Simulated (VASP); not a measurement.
# MoW2C4 (Cmc2_1) in VASP: single point with PBE

Aim: the single point of MoW2C4 with PBE.

Everything below comes from runs of VASP 6.6.1. Logs are shortened: lines on timing, memory, paths and dates and some standing lists are left out, and cuts for length are marked.

## Step 1: The cell of the first run

Symmetry: Cmc2_1, No. 36, orthorhombic system. Conventional cell: a = 8.703 Å, b = 6.124 Å, c = 6.118 Å, α = 90.00°, β = 90.00°, γ = 90.00°. Mo (site symmetry m) has 6 C at 1.94 to 2.45 Å within 2.6 Å. Within 2.7 Å of W (site symmetry 1) lie 6 C at 2.01 to 2.34 Å. Within 2.7 Å of C (site symmetry 1) lie 4 W at 2.06 to 2.27 Å and 1 Mo at 2.21 Å. Within 2.6 Å of C (site symmetry m) lie 2 Mo at 1.94 to 2.04 Å and 2 W at 2.34 Å. C (site symmetry m) has 2 W at 2.01 Å and 2 Mo at 2.26 to 2.45 Å within 2.7 Å.

## Step 2: Single point, PBE (11.65 Å³/atom)

The input, INCAR:

```
SYSTEM = MoW2C4
  PREC = Accurate
  ENCUT = 600
  EDIFF = 1E-6
  ISMEAR = 0
  SIGMA = 0.1
  LREAL = .False.
  LASPH = .True.
  NELM = 120
  ALGO = Normal
  ISIF = 2
  LWAVE = .False.
  LCHARG = .False.
  GGA = PE
  NBANDS = 71
  GGA_COMPAT = .False.
```

The input, KPOINTS:

```
regular mesh
0
Gamma
  6 6 6
  0 0 0
```

The input, POSCAR:

```
MoW2C4
1.0
    4.3513327364     -3.0621748658      0.0000000000
    4.3513327364      3.0621748658      0.0000000000
    0.0000000000      0.0000000000      6.1176866714
Mo W C
2 4 8
Direct
    0.7071981283      0.2928018717      0.0127643645
    0.2928018717      0.7071981283      0.5127643645
    0.2534067346      0.2091451632      0.7454064394
    0.7465932654      0.7908548368      0.2454064394
    0.7908548368      0.7465932654      0.7454064394
    0.2091451632      0.2534067346      0.2454064394
    0.5006073383      0.0022496120      0.4976828863
    0.0022496120      0.5006073383      0.9976828863
    0.4993926617      0.9977503880      0.9976828863
    0.9977503880      0.4993926617      0.4976828863
    0.5041583928      0.4958416072      0.7480077216
    0.9883476918      0.0116523082      0.2528005644
    0.0116523082      0.9883476918      0.7528005644
    0.4958416072      0.5041583928      0.2480077216
```

Potentials or basis: VASP PAW PBE potentials, release 64 (Mo_sv, W_sv, C).

The run is started by

```bash
> cat potpaw_PBE.64/Mo_sv/POTCAR potpaw_PBE.64/W_sv/POTCAR potpaw_PBE.64/C/POTCAR > POTCAR
> mpirun -np 1 vasp_std > vasp.out
```

OUTCAR:

```text
SYSTEM = MoW2C4
   PREC = Accurate
   ENCUT = 600
   EDIFF = 1E-6
   ISMEAR = 0
   LREAL = .False.
   LASPH = .True.
   NELM = 120
   ISIF = 2
   GGA = PE

 ion  position               nearest neighbor table
   1  0.707  0.293  0.013-  14 1.94  11 2.04   8 2.21   9 2.21  12 2.26  13 2.45   6 2.97   4 2.97
                             5 3.07   3 3.07   6 3.08   4 3.08   3 3.23   5 3.23
   2  0.293  0.707  0.513-  11 1.94  14 2.04   7 2.21  10 2.21  13 2.26  12 2.45   3 2.97   5 2.97
                             6 3.07   4 3.07   3 3.08   5 3.08   4 3.23   6 3.23
   3  0.253  0.209  0.745-  13 2.01   7 2.06   9 2.09  10 2.26   8 2.27  11 2.34   2 2.97   1 3.07
                             6 3.07   6 3.07   2 3.08   5 3.08   5 3.08   1 3.23
   4  0.747  0.791  0.245-  12 2.01   9 2.06   7 2.09   8 2.26  10 2.27  14 2.34   1 2.97   2 3.07
                             5 3.07   5 3.07   1 3.08   6 3.08   6 3.08   2 3.23
   5  0.791  0.747  0.745-  13 2.01  10 2.06   8 2.09   7 2.26   9 2.27  11 2.34   2 2.97   1 3.07
                             4 3.07   4 3.07   2 3.08   3 3.08   3 3.08   1 3.23
   6  0.209  0.253  0.245-  12 2.01   8 2.06  10 2.09   9 2.26   7 2.27  14 2.34   1 2.97   2 3.07
                             3 3.07   3 3.07   1 3.08   4 3.08   4 3.08   2 3.23
   7  0.501  0.002  0.498-   3 2.06   4 2.09   2 2.21   5 2.26   6 2.27
   8  0.002  0.501  0.998-   6 2.06   5 2.09   1 2.21   4 2.26   3 2.27
   9  0.499  0.998  0.998-   4 2.06   3 2.09   1 2.21   6 2.26   5 2.27
  10  0.998  0.499  0.498-   5 2.06   6 2.09   2 2.21   3 2.26   4 2.27
  11  0.504  0.496  0.748-   2 1.94   1 2.04   3 2.34   5 2.34
  12  0.988  0.012  0.253-   4 2.01   6 2.01   1 2.26   2 2.45
  13  0.012  0.988  0.753-   3 2.01   5 2.01   2 2.26   1 2.45
  14  0.496  0.504  0.248-   1 1.94   2 2.04   4 2.34   6 2.34

  LATTYP: Found a base centered orthorhombic cell.
 ALAT       =     6.1243497316
 B/A-ratio  =     1.4209942042
 C/A-ratio  =     0.9989120379

  Lattice vectors:

 A1 = (  -4.3513327364,  -3.0621748658,   0.0000000000)
 A2 = (   4.3513327364,  -3.0621748658,   0.0000000000)
 A3 = (   0.0000000000,   0.0000000000,   6.1176866714)

Analysis of symmetry for initial positions (statically):
=====================================================================
 Subroutine PRICEL returns:
 Original cell was already a primitive cell.

 Routine SETGRP: Setting up the symmetry group for a
 base centered orthorhombic supercell.

 Subroutine GETGRP returns: Found  4 space group operations
 (whereof  2 operations were pure point group operations)
 out of a pool of  8 trial point group operations.

The static configuration has the point symmetry C_1h.
 The point group associated with its full space group is C_2v.

Analysis of symmetry for dynamics (positions and initial velocities):
=====================================================================
 Subroutine PRICEL returns:
 Original cell was already a primitive cell.

 Routine SETGRP: Setting up the symmetry group for a
 base centered orthorhombic supercell.

 Subroutine GETGRP returns: Found  4 space group operations
 (whereof  2 operations were pure point group operations)
 out of a pool of  8 trial point group operations.

The dynamic configuration has the point symmetry C_1h.
 The point group associated with its full space group is C_2v.

 Subroutine INISYM returns: Found  4 space group operations
 (whereof  2 operations are pure point group operations),
 and found     1 'primitive' translations

----------------------------------------------------------------------------------------

                                     Primitive cell

  volume of cell :     163.0307

  direct lattice vectors                    reciprocal lattice vectors
     4.351332736 -3.062174866  0.000000000     0.114907324 -0.163282641  0.000000000
     4.351332736  3.062174866  0.000000000     0.114907324  0.163282641  0.000000000
     0.000000000  0.000000000  6.117686671     0.000000000  0.000000000  0.163460480

  length of vectors
     5.320809289  5.320809289  6.117686671     0.199661999  0.199661999  0.163460480

  position of ions in fractional coordinates (direct lattice)
     0.707198128  0.292801872  0.012764365
     0.292801872  0.707198128  0.512764365
     0.253406735  0.209145163  0.745406439
     0.746593265  0.790854837  0.245406439
     0.790854837  0.746593265  0.745406439
     0.209145163  0.253406735  0.245406439
     0.500607338  0.002249612  0.497682886
     0.002249612  0.500607338  0.997682886
     0.499392662  0.997750388  0.997682886
     0.997750388  0.499392662  0.497682886
     0.504158393  0.495841607  0.748007722
     0.988347692  0.011652308  0.252800564
     0.011652308  0.988347692  0.752800564
     0.495841607  0.504158393  0.248007722

  ion indices of the primitive-cell ions
   primitive index   ion index
                 1           1
                 2           2
                 3           3
                 4           4
                 5           5
                 6           6
                 7           7
                 8           8
                 9           9
                10          10
                11          11
                12          12
                13          13
                14          14

----------------------------------------------------------------------------------------

 KPOINTS: regular mesh

Automatic generation of k-mesh.
 Grid dimensions read from file:
 generate k-points for:    6    6    6

 Generating k-lattice:

  Cartesian coordinates                     Fractional coordinates (reciprocal lattice)
     0.019151221 -0.027213774  0.000000000     0.166666667  0.000000000  0.000000000
     0.019151221  0.027213774  0.000000000     0.000000000  0.166666667  0.000000000
     0.000000000  0.000000000  0.027243413     0.000000000  0.000000000  0.166666667

  Length of vectors
     0.033277000  0.033277000  0.027243413

  Shift w.r.t. Gamma in fractional coordinates (k-lattice)
     0.000000000  0.000000000  0.000000000

 Subroutine IBZKPT returns following result:
 ===========================================

 Found     52 irreducible k-points:

 Following reciprocal coordinates:
            Coordinates               Weight
  0.000000  0.000000  0.000000      1.000000
  0.166667  0.000000  0.000000      4.000000
  0.333333  0.000000  0.000000      4.000000
  0.500000  0.000000  0.000000      2.000000
  0.166667  0.166667  0.000000      2.000000
  0.333333  0.166667  0.000000      4.000000
[... 16 lines left out ...]
  0.333333  0.333333  0.166667      4.000000
  0.500000  0.333333  0.166667      8.000000
 [... further k-points ...]
   k-points           NKPTS =     52   k-points in BZ     NKDIM =     52   number of bands    NBANDS=     71
   number of dos      NEDOS =    301   number of ions     NIONS =     14
   total plane-waves  NPLWV = 115200
   dimension x,y,z NGX =    48 NGY =   48 NGZ =   50
   dimension x,y,z NGXF=    96 NGYF=   96 NGZF=  100
   ions per type =               2   4   8
   NGX,Y,Z   is equivalent  to a cutoff of  15.00, 15.00, 13.59 a.u.
   NGXF,Y,Z  is equivalent  to a cutoff of  29.99, 29.99, 27.17 a.u.
 SYSTEM =  MoW2C4
   PREC   = accura    normal or accurate (medium, high low for compatibility)
   ISTART =      0    job   : 0-new  1-cont  2-samecut
   ICHARG =      2    charge: 1-file 2-atom 10-const
   ISPIN  =      1    spin polarized calculation?
   LNONCOLLINEAR =      F non collinear calculations
   LSORBIT =      F    spin-orbit coupling
   LASPH  =      T    aspherical Exc in radial PAW
   ENCUT  =  600.0 eV  44.10 Ry    6.64 a.u.  10.63 10.63 12.22*2*pi/ulx,y,z
   NELM   =    120;   NELMIN=  2; NELMDL= -5     # of ELM steps
   EDIFF  = 0.1E-05   stopping-criterion for ELM
   LREAL  =      F    real-space projection
   EDIFFG = 0.1E-04   stopping-criterion for IOM
   NSW    =      0    number of steps for IOM
   IBRION =     -1    ionic relax: 0-MD 1-quasi-New 2-CG
   NFREE  =      0    steps in history (QN), initial steepest desc. (CG)
   ISIF   =      2    stress and relaxation
   ISYM   =      2    0-nonsym 1-usesym 2-fastsym
   POTIM  = 0.5000    time-step for ionic-motion
   TEBEG  =    0.0;   TEEND  =   0.0 temperature during run
   PSTRESS=    0.0 pullay stress
   NELECT =     116.0000    total number of electrons
   NUPDOWN=      -1.0000    fix difference up-down
   EMIN   =  10.00;   EMAX   =-10.00  energy-range for DOS
   EFERMI =   0.00;   METHOD = LEGACY
   ISMEAR =     0;   SIGMA  =   0.10  broadening in eV -4-tet -1-fermi 0-gaus
   EFERMI_NEDOS =   21; number of points for ismear=-14 and -15
   IALGO  =     38    algorithm
   IMIX   =      4    mixing-type and parameters
     AMIX     =   0.40;   BMIX     =  1.00
     AMIX_MAG =   1.60;   BMIX_MAG =  1.00
  volume/ion in A,a.u.               =      11.65        78.58
  Fermi-wavevector in a.u.,A,eV,Ry     =   1.461519  2.761870 29.062540  2.136036
  Thomas-Fermi vector in A             =   2.577841
   LORBIT       =      0    0 simple, 1 ext, 2 COOP (PROOUT), +10 PAW based schemes
   GGA     = PE    functional components
   LHFCALC =     F    Hartree Fock is set to
   AEXX    =    0.0000 exact exchange contribution
   IVDW    =     0    specifies the selected vdW correction
   LEPSILON=     F    determine dielectric tensor
   LRPA    =     F    only Hartree local field effects (RPA)
 non-spin polarized calculation
 Gauss-broadening in eV      SIGMA  =   0.10
  energy-cutoff  :      600.00
  volume of cell :      163.03
 maximum number of plane-waves:      5482
 NGX is ok and might be reduce to    48
   NGX = 21   NGY = 21   NGZ = 25

 number of electron     115.9999995 magnetization

 Free energy of the ion-electron system (eV)
  ---------------------------------------------------
  ext. energy  EPLUGINS =         0.00000000
  ---------------------------------------------------
  free energy    TOTEN  =      -140.95679267 eV

  energy without entropy =     -140.92736195  energy(sigma->0) =     -140.94207731

 E-fermi :   8.9434     XC(G=0): -12.4708

 val. band max:        8.9393670732   @ k =   0.5000   0.1667   0.0000
 cond. band min:       8.9537293460   @ k =   0.3333   0.0000   0.0000
 fundamental gap:      0.0143622728
 Fermi energy:         8.9433647212

 k-point     1 :       0.0000    0.0000    0.0000
  band No.  band energies     occupation
      1     -65.8052      2.00000
      2     -65.7918      2.00000
      3     -65.7913      2.00000
      4     -65.7778      2.00000
      5     -52.4084      2.00000
      6     -52.4083      2.00000
[... 62 lines left out ...]
     69      11.7201      0.00000
     70      11.7420      0.00000

 k-point     2 :       0.1667    0.0000    0.0000
  band No.  band energies     occupation
      1     -65.8043      2.00000
      2     -65.7927      2.00000
      3     -65.7904      2.00000
      4     -65.7787      2.00000
      5     -52.4084      2.00000
      6     -52.4083      2.00000
[... 62 lines left out ...]
     69      11.6723      0.00000
     70      11.7409      0.00000

 k-point     3 :       0.3333    0.0000    0.0000
  band No.  band energies     occupation
      1     -65.8018      2.00000
      2     -65.7951      2.00000
      3     -65.7879      2.00000
      4     -65.7812      2.00000
      5     -52.4085      2.00000
      6     -52.4083      2.00000
[... 1522 lines left out ...]
     69      11.7781      0.00000
     70      11.9229      0.00000

 k-point    24 :       0.5000    0.3333    0.1667
  band No.  band energies     occupation
      1     -65.8034      2.00000
      2     -65.7917      2.00000
      3     -65.7913      2.00000
      4     -65.7796      2.00000
      5     -52.4086      2.00000
      6     -52.4083      2.00000
[... 62 lines left out ...]
     69      11.8817      0.00000
     70      12.0473      0.00000

 [... further k-points ...]

 [bands above 70 left out]

------------------------ aborting loop because EDIFF is reached ----------------------------------------

  FORCE on cell =-STRESS in cart. coord.  units (eV):
  Direction    XX          YY          ZZ          XY          YZ          ZX
  --------------------------------------------------------------------------------------
  -------------------------------------------------------------------------------------
  Total       -4.5854779     -4.6375527     -4.6291555      0.0000000      0.0000000      0.0000000
  in kB      -45.0635785    -45.5753417    -45.4928186      0.0000000      0.0000000      0.0000000
  external PRESSURE =     -45.3772463 kB  Pullay stress =       0.0000000 kB

 VOLUME and BASIS-vectors are now :
 -----------------------------------------------------------------------------
  energy-cutoff  :      600.00
  volume of cell :      163.03
      direct lattice vectors                 reciprocal lattice vectors
     4.351332736 -3.062174866  0.000000000     0.114907324 -0.163282641  0.000000000
     4.351332736  3.062174866  0.000000000     0.114907324  0.163282641  0.000000000
     0.000000000  0.000000000  6.117686671     0.000000000  0.000000000  0.163460480

 POSITION                                       TOTAL-FORCE (eV/Angst)
 -----------------------------------------------------------------------------------
      4.35133     -1.26895      0.07809        -0.000000      0.003623     -0.004644
      4.35133      1.26895      3.13693        -0.000000     -0.003623     -0.004644
      2.01272     -0.13554      4.56016         0.009591      0.011440      0.001383
      6.68995      0.13554      1.50132        -0.009591     -0.011440      0.001383
      6.68995     -0.13554      4.56016        -0.009591      0.011440      0.001383
      2.01272      0.13554      1.50132         0.009591     -0.011440      0.001383
      2.18810     -1.52606      3.04467         0.011525     -0.003534     -0.004314
      2.18810      1.52606      6.10351         0.011525      0.003534     -0.004314
      6.51457      1.52606      6.10351        -0.011525      0.003534     -0.004314
      6.51457     -1.52606      3.04467        -0.011525     -0.003534     -0.004314
      4.35133     -0.02547      4.57608        -0.000000     -0.001212      0.004851
      4.35133     -2.99081      1.54655        -0.000000      0.001749      0.005654
      4.35133      2.99081      4.60540        -0.000000     -0.001749      0.005654
      4.35133      0.02547      1.51723        -0.000000      0.001212      0.004851
 -----------------------------------------------------------------------------------
    total drift:                               -0.000000     -0.000000      0.000236

  FREE ENERGIE OF THE ION-ELECTRON SYSTEM (eV)
  ---------------------------------------------------
  free  energy   TOTEN  =      -140.9567926746 eV

  energy  without entropy=     -140.9273619454  energy(sigma->0) =     -140.94207731
```

Wall time 30 min (1 thread of Intel Xeon 8259CL, shared host); peak memory 0.72 GiB.

Results:

| Property | Result |
| --- | --- |
| Free energy | -140.9568 eV |
| Pressure | -4.5 GPa |
| Largest force | 0.015 eV/Å |
| Band gap on the k mesh | zero (bands 58 and 59 overlap by 0.77 eV) |

Forces in eV/Å, atoms in the order of the input:
```
Mo   0.000  0.004 -0.005
Mo   0.000 -0.004 -0.005
W    0.010  0.011  0.001
W   -0.010 -0.011  0.001
W   -0.010  0.011  0.001
W    0.010 -0.011  0.001
C    0.012 -0.004 -0.004
C    0.012  0.004 -0.004
C   -0.012  0.004 -0.004
C   -0.012 -0.004 -0.004
C    0.000 -0.001  0.005
C    0.000  0.002  0.006
C    0.000 -0.002  0.006
C    0.000  0.001  0.005
```

Caveat: the cell stands under tension; spin-orbit coupling is left out, which moves the levels of the heavy elements.
